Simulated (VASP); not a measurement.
Set up this calculation in VASP 6.6.1, as the native input.

```
Task                   : single point
Functional             : PBE
Potentials or basis    : VASP PAW PBE potentials, release 64 (Ga_d, Fe_sv, N_h)
Cutoff                 : 1330 eV
k mesh                 : 8 × 8 × 6
Occupations            : gaussian, width 0.1 eV
Spin                   : no spin polarisation
Dipole correction      : no
Further INCAR settings : ALGO = Normal; EDIFF = 1e-06; NBANDS = 34
```

The structure of Ga2FeN2 lies in POSCAR:

```
Ga2FeN2
1.0
    4.7391868093      0.0000000000      0.0000000000
    0.0000000000      4.7391868093      0.0000000000
    0.0000000000      0.0000000000      4.8029907304
Ga Fe N
2 1 2
Direct
    0.0000000000      0.5000000000      0.5000000000
    0.5000000000      0.0000000000      0.5000000000
    0.0000000000      0.0000000000      0.5000000000
    0.0000000000      0.0000000000      0.8800874608
    0.0000000000      0.0000000000      0.1199125392
```

One way to write it, as run:

INCAR

```
SYSTEM = Ga2FeN2
ALGO     = Normal         ! electronic algorithm
EDIFF    = 1E-6           ! SCF threshold, eV
ENCUT    = 1330           ! plane-wave cutoff, eV
GGA      = PE             ! functional
GGA_COMPAT= .FALSE.      
ISIF     = 2              ! what is computed and relaxed
ISMEAR   = 0              ! smearing method
LASPH    = .TRUE.         ! aspherical terms in the spheres
LCHARG   = .TRUE.         ! write CHGCAR
LELF     = .TRUE.         ! ELF
LREAL    = .FALSE.        ! projectors in reciprocal space
LVHAR    = .TRUE.       
LWAVE    = .FALSE.        ! write WAVECAR
NBANDS   = 34             ! bands
NELM     = 120            ! most SCF steps
PREC     = Accurate       ! precision mode
SIGMA    = 0.1            ! smearing width, eV
```

KPOINTS

```
k-points
0
G
  8 8 6
  0 0 0
```

Potentials or basis: VASP PAW PBE potentials, release 64 (Ga_d, Fe_sv, N_h).

Command:

```sh
$ cat potpaw_PBE.64/Ga_d/POTCAR potpaw_PBE.64/Fe_sv/POTCAR potpaw_PBE.64/N_h/POTCAR > POTCAR
$ mpirun -np 1 vasp_std > vasp.out
```

Results of the run:

| Quantity | Value |
| --- | --- |
| Pressure | -1.7 GPa |
| Largest force | 0.091 eV/Å |
| Band gap on the k mesh | zero (bands 26 and 27 overlap by 1.30 eV) |

Caveat: the run has no spin polarisation.

It took 15 min on 1 thread of Intel(R) Xeon(R) Platinum 8488C (Sapphire Rapids), with other jobs on the host, peak memory 1.1 GiB.
